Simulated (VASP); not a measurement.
# Os (Fd-3m) in VASP: notebook

Os is run at these levels: LDA; tasks: relaxation of cell and atoms.

Program: VASP 6.6.1. These are calculated values, not measurements. Logs are shortened: lines on timing, memory, paths and dates and some standing lists are left out, and cuts for length are marked.

### 1 The cell of the first run

Symmetry: Fd-3m, No. 227, cubic system. The conventional cell has a = 5.260 Å, b = 5.260 Å, c = 5.260 Å, α = 90.00°, β = 90.00°, γ = 90.00°. Within 3.0 Å of Os (site symmetry -43m) lie 4 Os at 2.28 Å.

This isn't the form of Os at room conditions, which is hcp.

### 2 Relaxation of cell and atoms, LDA, target pressure 10 GPa, at which the enthalpy is minimised

Input file INCAR:

```
SYSTEM = Os
PREC = Accurate ; ENCUT = 600
EDIFF = 1E-6 ; ISMEAR = 0
SIGMA = 0.05 ; LREAL = .False.
LASPH = .True. ; NELM = 60
ALGO = Normal ; ISIF = 3
LWAVE = .False. ; LCHARG = .False.
IBRION = 2 ; NSW = 60
EDIFFG = -0.01 ; PSTRESS = 100.0
```

Input file KPOINTS:

```
Automatic mesh
0
Gamma
  15 15 15
  0 0 0
```

Input file POSCAR:

```
Os
1.0
    0.0000000000      2.6300000000      2.6300000000
    2.6300000000      0.0000000000      2.6300000000
    2.6300000000      2.6300000000      0.0000000000
Os
2
Direct
    0.0000000000      0.0000000000      0.0000000000
    0.2500000000      0.2500000000      0.2500000000
```

Potentials or basis: VASP PAW LDA potentials, release 64 (Os).

Launch:

```console
$ cat potpaw_LDA.64/Os/POTCAR > POTCAR
$ mpirun -np 1 vasp_std > vasp.out
```

OUTCAR:

```text
SYSTEM = Os
   PREC = Accurate
   ENCUT = 600
   EDIFF = 1E-6
   ISMEAR = 0
   LREAL = .False.
   LASPH = .True.
   NELM = 60
   ISIF = 3
   IBRION = 2
   NSW = 60
   EDIFFG = -0.01
   PSTRESS = 100.0

 ion  position               nearest neighbor table
   1  0.000  0.000  0.000-   2 2.28   2 2.28   2 2.28   2 2.28
   2  0.250  0.250  0.250-   1 2.28   1 2.28   1 2.28   1 2.28

  LATTYP: Found a face centered cubic cell.
 ALAT       =     5.2600000000

  Lattice vectors:

 A1 = (   0.0000000000,   2.6300000000,   2.6300000000)
 A2 = (   2.6300000000,   0.0000000000,   2.6300000000)
 A3 = (   2.6300000000,   2.6300000000,   0.0000000000)

Analysis of symmetry for initial positions (statically):
=====================================================================
 Subroutine PRICEL returns:
 Original cell was already a primitive cell.

 Routine SETGRP: Setting up the symmetry group for a
 face centered cubic supercell.

 Subroutine GETGRP returns: Found 48 space group operations
 (whereof 24 operations were pure point group operations)
 out of a pool of 48 trial point group operations.

The static configuration has the point symmetry T_d .
 The point group associated with its full space group is O_h .

Analysis of symmetry for dynamics (positions and initial velocities):
=====================================================================
 Subroutine PRICEL returns:
 Original cell was already a primitive cell.

 Routine SETGRP: Setting up the symmetry group for a
 face centered cubic supercell.

 Subroutine GETGRP returns: Found 48 space group operations
 (whereof 24 operations were pure point group operations)
 out of a pool of 48 trial point group operations.

The dynamic configuration has the point symmetry T_d .
 The point group associated with its full space group is O_h .

 Subroutine INISYM returns: Found 48 space group operations
 (whereof 24 operations are pure point group operations),
 and found     1 'primitive' translations

----------------------------------------------------------------------------------------

                                     Primitive cell

  volume of cell :      36.3829

  direct lattice vectors                    reciprocal lattice vectors
     0.000000000  2.630000000  2.630000000    -0.190114068  0.190114068  0.190114068
     2.630000000  0.000000000  2.630000000     0.190114068 -0.190114068  0.190114068
     2.630000000  2.630000000  0.000000000     0.190114068  0.190114068 -0.190114068

  length of vectors
     3.719381669  3.719381669  3.719381669     0.329287226  0.329287226  0.329287226

  position of ions in fractional coordinates (direct lattice)
     0.000000000  0.000000000  0.000000000
     0.250000000  0.250000000  0.250000000

  ion indices of the primitive-cell ions
   primitive index   ion index
                 1           1
                 2           2

----------------------------------------------------------------------------------------

 KPOINTS: Automatic mesh

Automatic generation of k-mesh.
 Grid dimensions read from file:
 generate k-points for:   15   15   15

 Generating k-lattice:

  Cartesian coordinates                     Fractional coordinates (reciprocal lattice)
    -0.012674271  0.012674271  0.012674271     0.066666667  0.000000000  0.000000000
     0.012674271 -0.012674271  0.012674271     0.000000000  0.066666667  0.000000000
     0.012674271  0.012674271 -0.012674271     0.000000000  0.000000000  0.066666667

  Length of vectors
     0.021952482  0.021952482  0.021952482

  Shift w.r.t. Gamma in fractional coordinates (k-lattice)
     0.000000000  0.000000000  0.000000000

 Subroutine IBZKPT returns following result:
 ===========================================

 Found    120 irreducible k-points:

 Following reciprocal coordinates:
            Coordinates               Weight
  0.000000  0.000000  0.000000      1.000000
  0.066667  0.000000  0.000000      8.000000
  0.133333  0.000000  0.000000      8.000000
  0.200000  0.000000  0.000000      8.000000
  0.266667  0.000000  0.000000      8.000000
  0.333333  0.000000  0.000000      8.000000
[... 16 lines left out ...]
  0.133333  0.133333  0.000000      6.000000
  0.200000  0.133333  0.000000     24.000000
 [... further k-points ...]
   k-points           NKPTS =    120   k-points in BZ     NKDIM =    120   number of bands    NBANDS=     12
   number of dos      NEDOS =    301   number of ions     NIONS =      2
   total plane-waves  NPLWV =  27000
   dimension x,y,z NGX =    30 NGY =   30 NGZ =   30
   dimension x,y,z NGXF=    60 NGYF=   60 NGZF=   60
   ions per type =               2
   NGX,Y,Z   is equivalent  to a cutoff of  13.41, 13.41, 13.41 a.u.
   NGXF,Y,Z  is equivalent  to a cutoff of  26.82, 26.82, 26.82 a.u.
 SYSTEM =  Os
   PREC   = accura    normal or accurate (medium, high low for compatibility)
   ISTART =      0    job   : 0-new  1-cont  2-samecut
   ICHARG =      2    charge: 1-file 2-atom 10-const
   ISPIN  =      1    spin polarized calculation?
   LNONCOLLINEAR =      F non collinear calculations
   LSORBIT =      F    spin-orbit coupling
   LASPH  =      T    aspherical Exc in radial PAW
   ENCUT  =  600.0 eV  44.10 Ry    6.64 a.u.   7.43  7.43  7.43*2*pi/ulx,y,z
   NELM   =     60;   NELMIN=  2; NELMDL= -5     # of ELM steps
   EDIFF  = 0.1E-05   stopping-criterion for ELM
   LREAL  =      F    real-space projection
   EDIFFG = -.1E-01   stopping-criterion for IOM
   NSW    =     60    number of steps for IOM
   IBRION =      2    ionic relax: 0-MD 1-quasi-New 2-CG
   NFREE  =      1    steps in history (QN), initial steepest desc. (CG)
   ISIF   =      3    stress and relaxation
   ISYM   =      2    0-nonsym 1-usesym 2-fastsym
   POTIM  = 0.5000    time-step for ionic-motion
   TEBEG  =    0.0;   TEEND  =   0.0 temperature during run
   PSTRESS=  100.0 pullay stress
   NELECT =      16.0000    total number of electrons
   NUPDOWN=      -1.0000    fix difference up-down
   EMIN   =  10.00;   EMAX   =-10.00  energy-range for DOS
   EFERMI =   0.00;   METHOD = LEGACY
   ISMEAR =     0;   SIGMA  =   0.05  broadening in eV -4-tet -1-fermi 0-gaus
   EFERMI_NEDOS =   21; number of points for ismear=-14 and -15
   IALGO  =     38    algorithm
   IMIX   =      4    mixing-type and parameters
     AMIX     =   0.40;   BMIX     =  1.00
     AMIX_MAG =   1.60;   BMIX_MAG =  1.00
  volume/ion in A,a.u.               =      18.19       122.76
  Fermi-wavevector in a.u.,A,eV,Ry     =   1.244942  2.352599 21.087402  1.549880
  Thomas-Fermi vector in A             =   2.379186
   LORBIT       =      0    0 simple, 1 ext, 2 COOP (PROOUT), +10 PAW based schemes
   GGA     = CA    functional components
   LHFCALC =     F    Hartree Fock is set to
   AEXX    =    0.0000 exact exchange contribution
   IVDW    =     0    specifies the selected vdW correction
   LEPSILON=     F    determine dielectric tensor
   LRPA    =     F    only Hartree local field effects (RPA)
 conjugate gradient relaxation of ions
 non-spin polarized calculation
 Gauss-broadening in eV      SIGMA  =   0.05
  energy-cutoff  :      600.00
  volume of cell :       36.38
 maximum number of plane-waves:      1243
 NGX is ok and might be reduce to    30

--------------------------------------- Ionic step        1  -------------------------------------------

 number of electron      16.0000000 magnetization

 Free energy of the ion-electron system (eV)
  ---------------------------------------------------
  ext. energy  EPLUGINS =         0.00000000
  ---------------------------------------------------
  free energy    TOTEN  =       -22.01321016 eV

  energy without entropy =      -22.01129169  energy(sigma->0) =      -22.01225092

------------------------ aborting loop because EDIFF is reached ----------------------------------------

  FORCE on cell =-STRESS in cart. coord.  units (eV):
  Direction    XX          YY          ZZ          XY          YZ          ZX
  --------------------------------------------------------------------------------------
  -------------------------------------------------------------------------------------
  Total        7.5403615      7.5403615      7.5403615     -0.0000000     -0.0000000      0.0000000
  in kB      332.0515461    332.0515461    332.0515461     -0.0000000     -0.0000000      0.0000000
  external PRESSURE =     232.0515461 kB  Pullay stress =     100.0000000 kB
[... 23 lines left out ...]
  enthalpy is  TOTEN    =       -19.7423695154 eV   P V=        2.2708406441

--------------------------------------- Ionic step        2  -------------------------------------------

 number of electron      16.0000001 magnetization

 E-fermi :   2.3548     XC(G=0): -10.4864

 val. band max:        2.3428567687   @ k =   0.4667   0.1333   0.0000
 cond. band min:       2.3635227899   @ k =   0.2667   0.2000   0.0000
 fundamental gap:      0.0206660211
 Fermi energy:         2.3548175311

 k-point     1 :       0.0000    0.0000    0.0000
  band No.  band energies     occupation
      1      -4.0408      2.00000
      2      -0.7980      2.00000
      3      -0.7980      2.00000
      4      -0.5252      2.00000
      5      -0.5252      2.00000
      6      -0.5252      2.00000
      7       1.8963      2.00000
      8       1.8963      2.00000
      9       1.8963      2.00000
     10       4.1229      0.00000
     11       4.1229      0.00000
     12      12.6107      0.00000
[... 412 lines left out ...]
  FREE ENERGIE OF THE ION-ELECTRON SYSTEM (eV)
  ---------------------------------------------------
  free  energy   TOTEN  =       -22.3914548884 eV

  energy  without entropy=      -22.3890925654  energy(sigma->0) =      -22.39027373

  enthalpy is  TOTEN    =       -19.9261490040 eV   P V=        2.4653058844

[... ionic steps 4 to 15 ...]

--------------------------------------- Ionic step       16  -------------------------------------------

 number of electron      16.0000000 magnetization

------------------------ aborting loop because EDIFF is reached ----------------------------------------

  FORCE on cell =-STRESS in cart. coord.  units (eV):
  Direction    XX          YY          ZZ          XY          YZ          ZX
  --------------------------------------------------------------------------------------
  -------------------------------------------------------------------------------------
  Total        2.4715769      2.4715769      2.4715769     -0.0000000      0.0000000      0.0000000
  in kB      101.2528030    101.2528030    101.2528030     -0.0000000      0.0000000      0.0000000
  external PRESSURE =       1.2528030 kB  Pullay stress =     100.0000000 kB
[... 61 lines left out ...]
  enthalpy is  TOTEN    =       -19.9291492039 eV   P V=        2.4411529755

--------------------------------------- Ionic step       18  -------------------------------------------

 number of electron      16.0000000 magnetization

 Free energy of the ion-electron system (eV)
  ---------------------------------------------------
  ext. energy  EPLUGINS =         0.00000000
  ---------------------------------------------------
  free energy    TOTEN  =       -22.37061862 eV

  energy without entropy =      -22.36826667  energy(sigma->0) =      -22.36944265

 E-fermi :   5.2135     XC(G=0): -11.9053

 val. band max:        5.2096927008   @ k =   0.3333   0.0667   0.0000
 cond. band min:       5.2218514105   @ k =   0.3333   0.1333   0.0667
 fundamental gap:      0.0121587097
 Fermi energy:         5.2135268405

 k-point     1 :       0.0000    0.0000    0.0000
  band No.  band energies     occupation
      1      -2.8716      2.00000
      2       0.5022      2.00000
      3       0.5022      2.00000
      4       1.3379      2.00000
      5       1.3379      2.00000
      6       1.3379      2.00000
      7       4.5891      2.00000
      8       4.5891      2.00000
      9       4.5891      2.00000
     10       8.1397      0.00000
     11       8.1397      0.00000
     12      16.7522      0.00000
[... 374 lines left out ...]
  FREE ENERGIE OF THE ION-ELECTRON SYSTEM (eV)
  ---------------------------------------------------
  free  energy   TOTEN  =       -22.3706186202 eV

  energy  without entropy=      -22.3682666721  energy(sigma->0) =      -22.36944265

  enthalpy is  TOTEN    =       -19.9291516918 eV   P V=        2.4414669284

 reached required accuracy - stopping structural energy minimisation
```

It took 5.1 min on 1 thread of Intel Xeon Platinum 8259CL at 2.50GHz (Skylake/Cascade Lake), shared host; peak memory 0.2 GiB.

Results:

```
Free energy                                                : -22.3706 eV
Relaxed volume                                             : 19.56 Å³/atom
Relaxed cell                                               : a = 3.810 Å, b = 3.810 Å, c = 3.810 Å, α = 60.00°, β = 60.00°, γ = 60.00°
Space group after relaxing (to 0.1 Å)                      : Fd-3m (No. 227)
Energy change on relaxing (the run minimises the enthalpy) : -178.7 meV/atom
Ionic steps                                                : 18
Pressure after relaxing                                    : 10.1 GPa
Band gap on the k mesh                                     : zero (bands 8 and 9 overlap by 1.18 eV)
```

Step by step:
| step | energy change (eV) | largest force (eV/Å) | pressure (GPa) | volume (Å³) |
| --- | --- | --- | --- | --- |
| 1 | 0.0000 | 0.0000 | 33.21 | 36.38 |
| 2 | 1.0548 | 0.0000 | -32.39 | 52.09 |
| 3 | -0.3782 | 0.0000 | 7.48 | 39.50 |
| 4 | -0.3602 | 0.0000 | 9.74 | 39.16 |
| 5 | -0.3567 | 0.0000 | 10.12 | 39.10 |
| 6 | -0.3567 | 0.0000 | 10.15 | 39.11 |
| 7 | -0.3568 | 0.0000 | 10.14 | 39.11 |
| 8 | -0.3568 | 0.0000 | 10.13 | 39.11 |
| 9 | -0.3568 | 0.0000 | 10.13 | 39.11 |
| 10 | -0.3568 | 0.0000 | 10.13 | 39.11 |
| 11 | -0.3568 | 0.0000 | 10.13 | 39.11 |
| 12 | -0.3568 | 0.0000 | 10.13 | 39.11 |
| 13 | -0.3568 | 0.0000 | 10.13 | 39.11 |
| 14 | -0.3568 | 0.0000 | 10.13 | 39.11 |
| 15 | -0.3569 | 0.0000 | 10.13 | 39.11 |
| 16 | -0.3569 | 0.0000 | 10.13 | 39.11 |
| 17 | -0.3571 | 0.0000 | 10.12 | 39.11 |
| 18 | -0.3574 | 0.0000 | 10.06 | 39.12 |

Final structure:
```cif
data_structure
_symmetry_space_group_name_H-M 'P 1'
_symmetry_Int_Tables_number 1
_cell_length_a 3.8103
_cell_length_b 3.8103
_cell_length_c 3.8103
_cell_angle_alpha 60.000
_cell_angle_beta 60.000
_cell_angle_gamma 60.000
_cell_volume 39.12
loop_
_atom_site_label
_atom_site_type_symbol
_atom_site_fract_x
_atom_site_fract_y
_atom_site_fract_z
_atom_site_occupancy
Os1 Os 0.00000 0.00000 0.00000 1
Os2 Os 0.25000 0.25000 0.25000 1
```

Caveat: the cell is relaxed towards a set pressure, so the run minimises the enthalpy, not the energy; spin-orbit coupling is left out, which moves the levels of the heavy elements.

### 3 Relaxation of cell and atoms, LDA, target pressure 20 GPa, at which the enthalpy is minimised

Input file INCAR:

```
ALGO = Normal
EDIFF = 1E-7
EDIFFG = -0.01
ENCUT = 600
GGA = CA
IBRION = 2
ISIF = 3
ISMEAR = 0
LASPH = True
LCHARG = False
LREAL = False
LWAVE = False
NELM = 80
NSW = 60
PREC = Accurate
PSTRESS = 200.0
SIGMA = 0.05
```

Input file KPOINTS:

```
k-points
0
Gamma
  15 15 15
```

POSCAR is that of step 2.

Potentials or basis: VASP PAW LDA potentials, release 64 (Os).

Launch:

```console
$ cat potpaw_LDA.64/Os/POTCAR > POTCAR
$ mpirun -np 1 vasp_std > vasp.out
```

Run time: 3 min. Hardware: 1 thread of Intel Xeon Platinum 8259CL at 2.50GHz (Skylake/Cascade Lake), shared host; peak memory 0.2 GiB.

Results (log left out):

- Free energy: -22.2509 eV
- Relaxed volume: 18.91 Å³/atom
- Relaxed cell: a = 3.768 Å, b = 3.768 Å, c = 3.768 Å, α = 60.00°, β = 60.00°, γ = 60.00°
- Space group after relaxing (to 0.1 Å): Fd-3m (No. 227)
- Energy change on relaxing (the run minimises the enthalpy): -118.8 meV/atom
- Ionic steps: 4
- Pressure after relaxing: 20.0 GPa
- Band gap on the k mesh: zero (bands 8 and 9 overlap by 1.23 eV)

Step by step:
```csv
step,energy change (eV),largest force (eV/Å),pressure (GPa),volume (Å³)
1,0.0000,0.0000,33.21,36.38
2,-0.1468,0.0000,-18.19,44.86
3,-0.2516,0.0000,19.01,37.94
4,-0.2377,0.0000,19.96,37.83
```

Final structure:
```
CELL_PARAMETERS angstrom
0.00000 2.66434 2.66434
2.66434 0.00000 2.66434
2.66434 2.66434 0.00000
ATOMIC_POSITIONS crystal
Os 0.00000 0.00000 0.00000
Os 0.25000 0.25000 0.25000
```

Levels at points of the mesh, in eV from the Fermi level:
```tsv
k point	band 4	band 5	band 6	band 7	band 8	band 9	band 10	band 11	band 12
(0.00, 0.00, 0.00)	-4.00	-4.00	-4.00	-0.64	-0.64	-0.64	3.09	3.09	11.64
```

Caveat: the cell is relaxed towards a set pressure, so the run minimises the enthalpy, not the energy; spin-orbit coupling is left out, which moves the levels of the heavy elements.

(Continued in part 2 of 2.)
